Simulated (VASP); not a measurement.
# TbO (P-6m2) in VASP: single point with PBE+U

Aim: the single point of TbO with PBE+U.

Program: VASP 6.6.1. These are calculated values, not measurements. Logs are shortened: lines on timing, memory, paths and dates and some standing lists are left out, and cuts for length are marked.

## 1. The cell of the first run

The structure is hexagonal, space group P-6m2 (No. 187). The conventional cell has a = 3.093 Å, b = 3.093 Å, c = 3.019 Å, α = 90.00°, β = 90.00°, γ = 120.00°. Within 3.1 Å of Tb (site symmetry -6m2) lie 6 O at 2.34 Å and 8 Tb at 3.02 to 3.09 Å. Within 3.1 Å of O (site symmetry -6m2) lie 6 Tb at 2.34 Å and 8 O at 3.02 to 3.09 Å.

## 2. Single point, PBE+U, collinear spin, ferromagnetic start

Input file INCAR:

```
PREC = Accurate ; ENCUT = 600
EDIFF = 1E-6 ; ISMEAR = 0
SIGMA = 0.05 ; LREAL = False
LASPH = True ; NELM = 200
ALGO = Normal ; ISIF = 2
LWAVE = False ; LCHARG = False
ISPIN = 2 ; MAGMOM = 6.14 -0.01
LORBIT = 11 ; LMAXMIX = 6
LDAU = True ; LDAUTYPE = 1
LDAUL = 3 -1 ; LDAUU = 3 0
LDAUJ = 0.7 0 ; LDAUPRINT = 1
GGA = PE ; NBANDS = 24
GGA_COMPAT = False
```

Input file KPOINTS:

```
Automatic mesh
0
Gamma
  7 7 6
```

Input file POSCAR:

```
TbO
1.0
    3.0933254600      0.0000000000      0.0000000000
   -1.5466627300      2.6788984300      0.0000000000
    0.0000000000      0.0000000000      3.0189323900
Tb O
1 1
Direct
    0.0000000000      0.0000000000      0.0000000000
    0.6666666667      0.3333333333      0.5000000000
```

Potentials or basis: VASP PAW PBE potentials, release 64 (Tb, O).

On the command line:

```
$ cat potpaw_PBE.64/Tb/POTCAR potpaw_PBE.64/O/POTCAR > POTCAR
$ mpirun -np 1 vasp_std > vasp.out
```

OUTCAR:

```text
PREC = Accurate
   ENCUT = 600
   EDIFF = 1E-6
   ISMEAR = 0
   LREAL = False
   LASPH = True
   NELM = 200
   ISIF = 2
   ISPIN = 2
   LORBIT = 11
   GGA = PE

 ion  position               nearest neighbor table
   1  0.000  0.000  0.000-   2 2.34   2 2.34   2 2.34   2 2.34   2 2.34   2 2.34
   2  0.667  0.333  0.500-   1 2.34   1 2.34   1 2.34   1 2.34   1 2.34   1 2.34

  LATTYP: Found a hexagonal cell.
 ALAT       =     3.0933254600
 C/A-ratio  =     0.9759504550

  Lattice vectors:

 A1 = (   3.0933254600,   0.0000000000,   0.0000000000)
 A2 = (  -1.5466627300,   2.6788984300,   0.0000000000)
 A3 = (   0.0000000000,   0.0000000000,   3.0189323900)

Analysis of symmetry for initial positions (statically):
=====================================================================
 Subroutine PRICEL returns:
 Original cell was already a primitive cell.

 Routine SETGRP: Setting up the symmetry group for a
 hexagonal supercell.

 Subroutine GETGRP returns: Found 12 space group operations
 (whereof 12 operations were pure point group operations)
 out of a pool of 24 trial point group operations.

The static configuration has the point symmetry D_3h.

Analysis of symmetry for dynamics (positions and initial velocities):
=====================================================================
 Subroutine PRICEL returns:
 Original cell was already a primitive cell.

 Routine SETGRP: Setting up the symmetry group for a
 hexagonal supercell.

 Subroutine GETGRP returns: Found 12 space group operations
 (whereof 12 operations were pure point group operations)
 out of a pool of 24 trial point group operations.

The dynamic configuration has the point symmetry D_3h.

Analysis of structural, dynamic, and magnetic symmetry:
[... 186 lines left out ...]
  o =  0.8926  v =  0.0000  0.0000  0.0000  0.0000  0.0000  0.0000  0.0000  1.0000  0.0000 -0.0000 -0.0000  0.0000  0.0000 -0.0000      0.0000  0.0000  0.0000  0.0000  0.0000  0.0000  0.0000  0.0000  0.0000  0.0000  0.0000  0.0000  0.0000  0.0000
  o =  0.9695  v =  1.0000 -0.0000  0.0000 -0.0000 -0.0000 -0.0000 -0.0000  0.0000  0.0000  0.0000  0.0000  0.0000  0.0000  0.0000      0.0000  0.0000  0.0000  0.0000  0.0000  0.0000  0.0000  0.0000  0.0000  0.0000  0.0000  0.0000  0.0000  0.0000
  o =  0.9834  v = -0.0000 -0.0000  0.0000 -0.0000 -0.0000  0.0000 -1.0000  0.0000  0.0000  0.0000  0.0000  0.0000  0.0000  0.0000      0.0000  0.0000  0.0000  0.0000  0.0000  0.0000  0.0000  0.0000  0.0000  0.0000  0.0000  0.0000  0.0000  0.0000
  o =  0.9888  v =  0.0000  0.0000 -0.0000  1.0000 -0.0000  0.0000 -0.0000  0.0000  0.0000  0.0000  0.0000  0.0000  0.0000  0.0000      0.0000  0.0000  0.0000  0.0000  0.0000  0.0000  0.0000  0.0000  0.0000  0.0000  0.0000  0.0000  0.0000  0.0000
  o =  0.9901  v = -0.0000  0.0000  1.0000  0.0000 -0.0000 -0.0000  0.0000  0.0000  0.0000  0.0000  0.0000  0.0000  0.0000  0.0000      0.0000  0.0000  0.0000  0.0000  0.0000  0.0000  0.0000  0.0000  0.0000  0.0000  0.0000  0.0000  0.0000  0.0000
  o =  0.9901  v = -0.0000 -0.0000  0.0000  0.0000  1.0000  0.0000 -0.0000  0.0000  0.0000  0.0000  0.0000  0.0000  0.0000  0.0000      0.0000  0.0000  0.0000  0.0000  0.0000  0.0000  0.0000  0.0000  0.0000  0.0000  0.0000  0.0000  0.0000  0.0000
  o =  0.9928  v =  0.0000  0.9929 -0.0000  0.0000  0.0000 -0.1189 -0.0000  0.0000  0.0000  0.0000  0.0000  0.0000  0.0000  0.0000      0.0000  0.0000  0.0000  0.0000  0.0000  0.0000  0.0000  0.0000  0.0000  0.0000  0.0000  0.0000  0.0000  0.0000
  o =  0.9928  v = -0.0000 -0.1189  0.0000  0.0000  0.0000 -0.9929 -0.0000  0.0000  0.0000  0.0000  0.0000  0.0000  0.0000  0.0000      0.0000  0.0000  0.0000  0.0000  0.0000  0.0000  0.0000  0.0000  0.0000  0.0000  0.0000  0.0000  0.0000  0.0000

 number of electron      24.9999989 magnetization       5.7211391

 Free energy of the ion-electron system (eV)
  ---------------------------------------------------
  ext. energy  EPLUGINS =         0.00000000
  ---------------------------------------------------
  free energy    TOTEN  =       -18.70105815 eV

  energy without entropy =      -18.69591211  energy(sigma->0) =      -18.69848513

 E-fermi :   6.9955     XC(G=0): -12.6899

 val. band max:        6.9831462163   @ k =   0.4286   0.0000   0.3333
 cond. band min:       6.9998873042   @ k =   0.2857   0.1429   0.3333
 fundamental gap:      0.0167410879
 Fermi energy:         6.9954508917

 spin component 1

 k-point     1 :       0.0000    0.0000    0.0000
  band No.  band energies     occupation
      1     -39.1918      1.00000
      2     -15.6467      1.00000
      3     -14.8513      1.00000
      4     -14.8513      1.00000
      5     -13.6091      1.00000
      6       1.0082      1.00000
[... 1289 lines left out ...]
     23      22.9850      0.00000
     24      26.3483      0.00000

 [... further k-points ...]
[... 5 lines left out ...]
  --------------------------------------------------------------------------------------
  -------------------------------------------------------------------------------------
  Total        5.0541024      5.0541024      4.5468876      0.0000000     -0.0000000      0.0000000
  in kB      323.6826086    323.6826085    291.1987786      0.0000000     -0.0000000      0.0000000
  external PRESSURE =     312.8546653 kB  Pullay stress =       0.0000000 kB

 VOLUME and BASIS-vectors are now :
 -----------------------------------------------------------------------------
  energy-cutoff  :      600.00
  volume of cell :       25.02
      direct lattice vectors                 reciprocal lattice vectors
     3.093325460  0.000000000  0.000000000     0.323276685  0.186643881  0.000000000
    -1.546662730  2.678898430  0.000000000     0.000000000  0.373287762  0.000000000
     0.000000000  0.000000000  3.018932390     0.000000000  0.000000000  0.331242927

 POSITION                                       TOTAL-FORCE (eV/Angst)
 -----------------------------------------------------------------------------------
      0.00000      0.00000      0.00000         0.000000      0.000000      0.000000
      1.54666      0.89297      1.50947        -0.000000      0.000000      0.000000
 -----------------------------------------------------------------------------------
    total drift:                               -0.000000      0.000000      0.000000

  FREE ENERGIE OF THE ION-ELECTRON SYSTEM (eV)
  ---------------------------------------------------
  free  energy   TOTEN  =       -18.7010581542 eV

  energy  without entropy=      -18.6959121095  energy(sigma->0) =      -18.69848513

 total charge

# of ion       s       p       d       f       tot
--------------------------------------------------
    1        2.040   5.676   0.695   8.215  16.625
    2        1.559   3.506   0.000   0.000   5.065
--------------------------------------------------
tot          3.599   9.182   0.695   8.215  21.690

 magnetization (x)

# of ion       s       p       d       f       tot
--------------------------------------------------
    1       -0.005  -0.051   0.057   5.586   5.587
    2       -0.003  -0.016   0.000   0.000  -0.018
--------------------------------------------------
tot         -0.008  -0.066   0.057   5.586   5.569
```

It took 4.5 min on 1 thread of Intel Xeon 8481C, shared host; peak memory 0.2 GiB.

What came out:

```
Free energy                                           : -18.7011 eV
Pressure                                              : 31.3 GPa
Net moment                                            : 5.72 μB per cell
Site moments                                          : Tb +5.59; O -0.02 μB
Valence electrons inside the program's atomic spheres : Tb 16.62; O 5.07
```

Levels at points of the mesh, in eV from the Fermi level:
Spin up:
| k point | band 11 | band 12 | band 13 | band 14 | band 15 | band 16 | band 17 | band 18 | band 19 | band 20 |
| --- | --- | --- | --- | --- | --- | --- | --- | --- | --- | --- |
| (0.00, 0.00, 0.00) | -4.98 | -4.98 | -3.74 | -3.68 | -3.04 | -2.33 | 1.22 | 4.12 | 4.12 | 7.09 |
| (0.00, 0.00, 0.50) | -5.32 | -4.08 | -4.08 | -3.67 | -2.89 | 2.14 | 2.14 | 2.20 | 4.63 | 4.63 |
Spin down:
```csv
k point,band 8,band 9,band 10,band 11,band 12,band 13
"(0.00, 0.00, 0.00)",-4.56,-1.86,-1.29,0.56,1.60,1.60
"(0.00, 0.00, 0.50)",-5.35,-1.14,-0.13,1.77,1.77,1.95
```

Eigenvalues of the final occupation matrices:
| site | spin | trace | eigenvalues |
| --- | --- | --- | --- |
| site 1 f | 1 | 6.91 | 0.97 0.98 0.99 0.99 0.99 0.99 0.99 |
| site 1 f | 2 | 1.32 | 0.00 0.01 0.01 0.01 0.01 0.37 0.89 |

Caveat: the magnetic or orbital state may not be the lowest; the cell stands under pressure; spin-orbit coupling is left out, which moves the levels of the heavy elements. The state reached can hang on the start; a lower one may exist.
